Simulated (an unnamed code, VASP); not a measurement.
# InSe: VASP beside the unnamed code

```
In Se
1.0
     6.45377    0.00000    0.00000
    -3.22689    5.58913    0.00000
     0.00000    0.00000    5.20702
In Se
3 3
Cartesian
  3.2269 0.0000 0.0000
  1.6134 2.7946 0.0000
  -1.6134 2.7946 0.0000
  0.0000 0.0000 0.0000
  0.0000 3.7261 2.6035
  3.2269 1.8630 2.6035
```

Alike in both runs: task relaxation of cell and atoms; functional r2SCAN; k mesh 3 × 3 × 4; occupations gaussian, width 0.1 eV; no spin polarisation.

|  | VASP | unnamed code |
| --- | --- | --- |
| version | VASP 6.6.1 | unnamed code |
| potentials or method | VASP PAW PBE potentials, release 64 (In_d, Se) | scalar-relativistic, plane waves, PAW |
| plane-wave cutoff (eV) | 600 | 500 |
| valence electrons in the cell | 57 | 87 |

|  | VASP | unnamed code | unnamed code less VASP |
| --- | --- | --- | --- |
| gap on the k mesh at the Fermi level, each at its own relaxed structure (eV) | none | none | - |
| relaxed volume (Å³/atom) | 27.26 | 27.18 | -0.087 |
| relaxed length of the cell vector where the two differ most in proportion (Å) | 4.266 | 4.252 | -0.0147 |

VASP's potentials were made for PBE, not for r2SCAN. A gap of «none» marks a metal or a gap that the smearing closes. VASP's potentials hold 57 valence electrons a cell and the unnamed code's 87, so a difference there can come from the potentials and not from the codes.

The k mesh is coarse, so the values compare programs but aren't converged.

How long it took:

|  | VASP | unnamed code |
| --- | --- | --- |
| wall time | not given | 113 s |
| run on | 1 core | 1 thread |
| processor | Intel Xeon Platinum 8488C (Sapphire Rapids) | Arm Neoverse V2 |
| launch command | `mpirun -np 1 vasp_std > vasp.out` | `dft run input.yaml --threads 1 --pin off --max-ram 3072MiB --backend cpu --events-out ev --progress --plain --runs-dir out` |

Each time is that of a single run on a host shared with other jobs, which can slow it. The unnamed code's time covers its whole relaxation, of 7 steps. The unnamed code was a development build. These times show the scale of the cost.
